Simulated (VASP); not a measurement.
# Ge3N4 (Cm) in VASP: electric field gradients with PBE

Aim: the electric field gradients of Ge3N4 with PBE.

Program: VASP 6.6.1. These are calculated values, not measurements. Logs are shortened: lines on timing, memory, paths and dates and some standing lists are left out, and cuts for length are marked.

**1. The cell of the first run**

Symmetry: Cm, No. 8, monoclinic system. The conventional cell has a = 10.177 Å, b = 5.875 Å, c = 5.875 Å, α = 90.00°, β = 125.26°, γ = 90.00°. Ge (site symmetry 1) has 6 N at 2.01 Å within 2.7 Å. Ge (site symmetry m) has 6 N at 2.01 Å within 2.7 Å. Within 2.6 Å of Ge (site symmetry m) lie 6 N at 1.96 to 2.01 Å. Within 2.5 Å of Ge (site symmetry m) lie 4 N at 1.92 to 1.95 Å. Within 2.5 Å of Ge (site symmetry m) lie 4 N at 1.92 Å. N (site symmetry 1) has 4 Ge at 1.92 to 2.01 Å within 2.5 Å. N (site symmetry 1) has 4 Ge at 1.92 to 2.01 Å within 2.5 Å. N (site symmetry m) has 4 Ge at 1.92 to 2.01 Å within 2.5 Å.

**2. Electric field gradients, PBE (atom 14 (N) moved by 0.05 Å)**

INCAR reads:

```
  ALGO = Normal
  EDIFF = 1E-8
  ENCUT = 520
  GGA = PE
  GGA_COMPAT = F
  ISIF = 2
  ISMEAR = -1
  KPAR = 4
  LASPH = T
  LCHARG = F
  LEFG = T
  LREAL = F
  LWAVE = F
  NBANDS = 75
  NELM = 120
  PREC = Accurate
  SIGMA = 0.02
```

KPOINTS reads:

```
k-points
0
Gamma
  6 6 6
```

POSCAR reads:

```
Ge3N4
1.0
    0.0000000000      4.1545500000      4.1545500000
    4.1545500000      0.0000000000      4.1545500000
    4.1545500000      4.1545500000      0.0000000000
Ge N
6 8
Direct
    0.1250000000      0.1250000000      0.1250000000
    0.6250000000      0.1250000000      0.1250000000
    0.1250000000      0.1250000000      0.6250000000
    0.1250000000      0.6250000000      0.1250000000
    0.5000000000      0.5000000000      0.5000000000
    0.7500000000      0.7500000000      0.7500000000
    0.8832000000      0.8832000000      0.8832000000
    0.8996000000      0.3668000000      0.3668000000
    0.8832000000      0.8832000000      0.3504000000
    0.3668000000      0.8996000000      0.3668000000
    0.3504000000      0.8832000000      0.8832000000
    0.3668000000      0.3668000000      0.3668000000
    0.8832000000      0.3504000000      0.8832000000
    0.3607825011      0.3728174989      0.9056174989
```

Potentials or basis: VASP PAW PBE potentials, release 64 (Ge_d, N).

Run with:

```bash
$ cat potpaw_PBE.64/Ge_d/POTCAR potpaw_PBE.64/N/POTCAR > POTCAR
$ mpirun -np 4 vasp_std > vasp.out
```

OUTCAR:

```text
EDIFF = 1E-8
   ENCUT = 520
   GGA = PE
   ISIF = 2
   ISMEAR = -1
   LASPH = T
   LREAL = F
   NELM = 120
   PREC = Accurate

 ion  position               nearest neighbor table
   1  0.125  0.125  0.125-   8 2.01   9 2.01  10 2.01  11 2.01  13 2.01  14 2.01
   2  0.625  0.125  0.125-   7 2.01  12 2.01  10 2.01   9 2.01  13 2.01  14 2.01
   3  0.125  0.125  0.625-   7 2.01  12 2.01  10 2.01  11 2.01   8 2.01  13 2.01
   4  0.125  0.625  0.125-  14 1.96  12 2.01   7 2.01  11 2.01   8 2.01   9 2.01
   5  0.500  0.500  0.500-   8 1.92  10 1.92  12 1.92  14 1.95
   6  0.750  0.750  0.750-   9 1.92  11 1.92  13 1.92   7 1.92
   7  0.883  0.883  0.883-   6 1.92   3 2.01   4 2.01   2 2.01
   8  0.900  0.367  0.367-   5 1.92   1 2.01   4 2.01   3 2.01
   9  0.883  0.883  0.350-   6 1.92   1 2.01   4 2.01   2 2.01
  10  0.367  0.900  0.367-   5 1.92   1 2.01   3 2.01   2 2.01
  11  0.350  0.883  0.883-   6 1.92   1 2.01   4 2.01   3 2.01
  12  0.367  0.367  0.367-   5 1.92   3 2.01   4 2.01   2 2.01
  13  0.883  0.350  0.883-   6 1.92   1 2.01   3 2.01   2 2.01
  14  0.361  0.373  0.906-   5 1.95   4 1.96   1 2.01   2 2.01

  LATTYP: Found a face centered cubic cell.
 ALAT       =     8.3091000000

  Lattice vectors:

 A1 = (   0.0000000000,   4.1545500000,   4.1545500000)
 A2 = (   4.1545500000,   0.0000000000,   4.1545500000)
 A3 = (   4.1545500000,   4.1545500000,   0.0000000000)

Analysis of symmetry for initial positions (statically):
=====================================================================
 Subroutine PRICEL returns:
 Original cell was already a primitive cell.

 Routine SETGRP: Setting up the symmetry group for a
 face centered cubic supercell.

 Subroutine GETGRP returns: Found  2 space group operations
 (whereof  2 operations were pure point group operations)
 out of a pool of 48 trial point group operations.

The static configuration has the point symmetry C_1h.

Analysis of symmetry for dynamics (positions and initial velocities):
=====================================================================
 Subroutine PRICEL returns:
 Original cell was already a primitive cell.

 Routine SETGRP: Setting up the symmetry group for a
 face centered cubic supercell.

 Subroutine GETGRP returns: Found  2 space group operations
 (whereof  2 operations were pure point group operations)
 out of a pool of 48 trial point group operations.

The dynamic configuration has the point symmetry C_1h.

 Subroutine INISYM returns: Found  2 space group operations
 (whereof  2 operations are pure point group operations),
 and found     1 'primitive' translations

----------------------------------------------------------------------------------------

                                     Primitive cell

  volume of cell :     143.4174

  direct lattice vectors                    reciprocal lattice vectors
     0.000000000  4.154550000  4.154550000    -0.120349978  0.120349978  0.120349978
     4.154550000  0.000000000  4.154550000     0.120349978 -0.120349978  0.120349978
     4.154550000  4.154550000  0.000000000     0.120349978  0.120349978 -0.120349978

  length of vectors
     5.875420956  5.875420956  5.875420956     0.208452276  0.208452276  0.208452276

  position of ions in fractional coordinates (direct lattice)
     0.125000000  0.125000000  0.125000000
     0.625000000  0.125000000  0.125000000
     0.125000000  0.125000000  0.625000000
     0.125000000  0.625000000  0.125000000
     0.500000000  0.500000000  0.500000000
     0.750000000  0.750000000  0.750000000
     0.883200000  0.883200000  0.883200000
     0.899600000  0.366800000  0.366800000
     0.883200000  0.883200000  0.350400000
     0.366800000  0.899600000  0.366800000
     0.350400000  0.883200000  0.883200000
     0.366800000  0.366800000  0.366800000
     0.883200000  0.350400000  0.883200000
     0.360782501  0.372817499  0.905617499

  ion indices of the primitive-cell ions
   primitive index   ion index
                 1           1
                 2           2
                 3           3
[... 119 lines left out ...]
   NGX = 21   NGY = 21   NGZ = 21

 number of electron     123.9999946 magnetization

 Free energy of the ion-electron system (eV)
  ---------------------------------------------------
  ext. energy  EPLUGINS =         0.00000000
  ---------------------------------------------------
  free energy    TOTEN  =       -92.76779936 eV

  energy without entropy =      -92.76779936  energy(sigma->0) =      -92.76779936

 E-fermi :   7.4363     XC(G=0): -12.2512

 val. band max:        6.9796742081   @ k =   0.0000   0.0000   0.0000
 cond. band min:       8.8677088826   @ k =   0.0000   0.0000   0.0000
 fundamental gap:      1.8880346745
 Fermi energy:         7.4362616365

 k-point     1 :       0.0000    0.0000    0.0000
  band No.  band energies     occupation
      1     -17.3592      2.00000
      2     -17.3544      2.00000
      3     -17.3534      2.00000
      4     -17.3410      2.00000
      5     -17.3406      2.00000
      6     -17.3403      2.00000
[... 1837 lines left out ...]
     73      15.5438      0.00000
     74      15.6472      0.00000

 [... further k-points ...]

 [bands above 74 left out]

------------------------ aborting loop because EDIFF is reached ----------------------------------------

  FORCE on cell =-STRESS in cart. coord.  units (eV):
  Direction    XX          YY          ZZ          XY          YZ          ZX
  --------------------------------------------------------------------------------------
  -------------------------------------------------------------------------------------
  Total        0.6330707      0.2479515      0.2479515     -0.0215344     -0.0327510      0.0215342
  in kB        7.0723030      2.7699716      2.7699716     -0.2405698     -0.3658749      0.2405681
  external PRESSURE =       4.2040820 kB  Pullay stress =       0.0000000 kB

 VOLUME and BASIS-vectors are now :
 -----------------------------------------------------------------------------
  energy-cutoff  :      520.00
  volume of cell :      143.42
      direct lattice vectors                 reciprocal lattice vectors
     0.000000000  4.154550000  4.154550000    -0.120349978  0.120349978  0.120349978
     4.154550000  0.000000000  4.154550000     0.120349978 -0.120349978  0.120349978
     4.154550000  4.154550000  0.000000000     0.120349978  0.120349978 -0.120349978

 POSITION                                       TOTAL-FORCE (eV/Angst)
 -----------------------------------------------------------------------------------
      1.03864      1.03864      1.03864         0.058833      0.013058     -0.011774
      1.03864      3.11591      3.11591         0.058833      0.011774     -0.013058
      3.11591      3.11591      1.03864        -0.003935     -0.010206      0.010206
      3.11591      1.03864      3.11591         0.265351     -0.000548      0.000548
      4.15455      4.15455      4.15455         0.155712      0.074978     -0.074978
      6.23183      6.23183      6.23183        -0.006143     -0.000215      0.000215
      7.33860      7.33860      7.33860         0.072884     -0.109456     -0.005388
      3.04778      5.26132      5.26132         0.111612     -0.016538     -0.128882
      5.12505      5.12505      7.33860         0.007360      0.000511     -0.000511
      5.26132      3.04778      5.26132        -0.028752      0.013149     -0.013149
      7.33860      5.12505      5.12505         0.072884      0.005388      0.109456
      3.04778      3.04778      3.04778         0.111612      0.128882      0.016538
      5.12505      7.33860      5.12505        -0.006575     -0.005075      0.005075
      5.31132      5.26132      3.04778        -0.869675     -0.105700      0.105700
 -----------------------------------------------------------------------------------
    total drift:                               -0.000028     -0.000019      0.000019

  FREE ENERGIE OF THE ION-ELECTRON SYSTEM (eV)
  ---------------------------------------------------
  free  energy   TOTEN  =       -92.7677993588 eV

  energy  without entropy=      -92.7677993588  energy(sigma->0) =      -92.76779936

 Electric field gradients (V/A^2)
---------------------------------------------------------------------
 ion       V_xx      V_yy      V_zz      V_xy      V_xz      V_yz
---------------------------------------------------------------------
   1      -0.250    -0.067     0.316    -4.884    -5.867    -4.908
   2      -0.249     0.316    -0.067     5.869     4.885    -4.909
   3       0.088    -0.044    -0.044    -4.855     4.856     4.859
   4     -14.659     7.330     7.329     5.208    -5.208     4.819
   5      -2.301     1.151     1.151     5.302    -5.300    -7.741
   6      -0.005     0.003     0.003     0.113    -0.111     0.131
   7       0.801    -0.798    -0.003    20.958    20.694    21.469
   8       0.177    -0.000    -0.177   -21.469   -21.289    21.650
   9       0.192    -0.096    -0.096    20.994   -20.995   -21.044
  10       0.054    -0.027    -0.027   -20.933    20.932   -20.879
  11       0.800    -0.002    -0.798   -20.694   -20.959    21.469
  12       0.177    -0.177    -0.000    21.288    21.469    21.650
  13      -0.140     0.070     0.070   -21.057    21.056   -20.956
  14       2.300    -1.150    -1.150    20.614   -20.614   -21.215
---------------------------------------------------------------------

 Electric field gradients after diagonalization (V/A^2)
 (convention: |V_zz| > |V_xx| > |V_yy|)
----------------------------------------------------------------------
 ion       V_xx      V_yy      V_zz     asymmetry (V_yy - V_xx)/ V_zz
----------------------------------------------------------------------
   1       5.925     4.529   -10.454       0.134
   2       5.927     4.530   -10.456       0.134
   3       4.899     4.815    -9.714       0.009
   4      12.149     5.237   -17.386       0.398
   5      -6.591    -6.061    12.651       0.042
   6       0.134     0.103    -0.237       0.130
   7     -21.955   -20.128    42.083       0.043
   8     -21.744   -21.194    42.939       0.013
   9     -21.140   -20.883    42.023       0.006
  10     -20.923   -20.906    41.829       0.000
  11     -21.954   -20.129    42.083       0.043
  12     -21.745   -21.194    42.938       0.013
  13     -21.160   -20.886    42.046       0.007
  14     -22.365   -19.293    41.658       0.074
----------------------------------------------------------------------

           NMR quadrupolar parameters

 Cq : quadrupolar parameter    Cq=e*Q*V_zz/h
 eta: asymmetry parameters     (V_yy - V_xx)/ V_zz
 Q  : nuclear electric quadrupole moment in mb (millibarn)
----------------------------------------------------------------------
 ion       Cq(MHz)       eta       Q (mb)
----------------------------------------------------------------------
   1      -0.025       0.134       1.000
   2      -0.025       0.134       1.000
   3      -0.023       0.009       1.000
   4      -0.042       0.398       1.000
   5       0.031       0.042       1.000
   6      -0.001       0.130       1.000
   7       0.102       0.043       1.000
   8       0.104       0.013       1.000
   9       0.102       0.006       1.000
  10       0.101       0.000       1.000
  11       0.102       0.043       1.000
  12       0.104       0.013       1.000
  13       0.102       0.007       1.000
  14       0.101       0.074       1.000
----------------------------------------------------------------------
```

Run time: 2.9 min. Hardware: 4 MPI ranks of Intel Xeon 6975P-C (Granite Rapids), shared host; peak memory 0.65 GiB.

Results:

| Item | Value |
| --- | --- |
| Free energy | -92.7678 eV |
| Pressure | 0.4 GPa |
| Largest force | 0.882 eV/Å |
| Band gap on the k mesh | 1.89 eV |
| Largest electric field gradient by atom | Ge -10.5, -9.7, -17.4, +12.7, -0.2 (each value once); N +42.1, +42.9, +42.0, +41.8, +41.7 (each value once) V/Å² |

Forces on the atoms (eV/Å):
```
Ge   0.059  0.013 -0.012
Ge   0.059  0.012 -0.013
Ge  -0.004 -0.010  0.010
Ge   0.265 -0.001  0.001
Ge   0.156  0.075 -0.075
Ge  -0.006  0.000  0.000
N    0.073 -0.109 -0.005
N    0.112 -0.017 -0.129
N    0.007  0.001 -0.001
N   -0.029  0.013 -0.013
N    0.073  0.005  0.109
N    0.112  0.129  0.017
N   -0.007 -0.005  0.005
N   -0.870 -0.106  0.106
```

Stress tensor (GPa, compression positive):
```
 0.71 -0.02  0.02
-0.02  0.28 -0.04
 0.02 -0.04  0.28
```

Electric field gradients, principal values (V/Å²):
```
atom    least   middle  greatest (by size)
1 Ge    4.529    5.925             -10.454
2 Ge    4.530    5.927             -10.456
3 Ge    4.815    4.899              -9.714
4 Ge    5.237   12.149             -17.386
5 Ge   -6.061   -6.591              12.651
6 Ge    0.103    0.134              -0.237
 7 N  -20.128  -21.955              42.083
 8 N  -21.194  -21.744              42.939
 9 N  -20.883  -21.140              42.023
10 N  -20.906  -20.923              41.829
11 N  -20.129  -21.954              42.083
12 N  -21.194  -21.745              42.938
13 N  -20.886  -21.160              42.046
14 N  -19.293  -22.365              41.658
```

Caveat: the cell differs from its parent crystal (atom 14 (N) moved by 0.05 Å); without QUAD_EFG the Cq values of the log hold for a quadrupole moment of 1 mb, not for the nuclei.
